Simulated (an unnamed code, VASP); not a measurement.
One calculation of Te2Mo, two programs

```xyz
3
Lattice="3.5613 0.0000 0.0000 -1.7806 3.0841 0.0000 0.0000 0.0000 17.7867" Properties=species:S:1:pos:R:3 pbc="T T T"
Te    0.0000    2.0561   15.9977
Te    0.0000    2.0561    1.7890
Mo    0.0000    0.0000    0.0000
```

Change from the starting cell: strain along c alone, the other axes held, atoms relaxed: +1.5 %.

Alike in both runs: functional r2SCAN; k mesh 12 × 12 × 2; occupations gaussian, width 0.02 eV; no spin polarisation.

The unnamed code relaxed the structure, and its values are those at the end. VASP's run is a single point on that final structure, the one shown.

```csv
,VASP,unnamed code
version,VASP 6.6.1,unnamed code
potentials or method,"VASP PAW PBE potentials, release 64 (Te, Mo_sv)","scalar-relativistic, plane waves, PAW"
plane-wave cutoff (eV),520,500
valence electrons in the cell,26,46
```

VASP gave:

```
gap on the k mesh at the Fermi level (eV) : 1.12
least direct gap on the mesh (eV)         : 1.12
rms of the force components (eV/Å)        : 0.013
```

Q: Estimate the unnamed code's values.

A: gap on the k mesh at the Fermi level (eV): 1.12; least direct gap on the mesh (eV): 1.12; rms of the force components (eV/Å): 0.001.

VASP's potentials were made for PBE, not for r2SCAN. VASP's potentials hold 26 valence electrons a cell and the unnamed code's 46, so a difference there can come from the potentials and not from the codes. The unnamed code's warnings: stress scf threshold loose.

Spin-orbit coupling is off throughout.

Run times:

|  | unnamed code | VASP |
| --- | --- | --- |
| wall time | 5.5 min | not given |
| run on | 1 thread | 1 core |
| processor | Intel Xeon at 2.5 GHz (Skylake/Cascade Lake) | AMD EPYC 9R45 (Zen 5) |
| launch command | `dft run input.yaml --threads 1 --pin off --max-ram 2560MiB --backend cpu --events-out ev --progress --plain --runs-dir out` | `mpirun -np 1 vasp_std > vasp.out` |

Each time is that of a single run on a shared host, so it is rough. The unnamed code's time covers its whole relaxation, of 5 steps. The unnamed code was a development build.
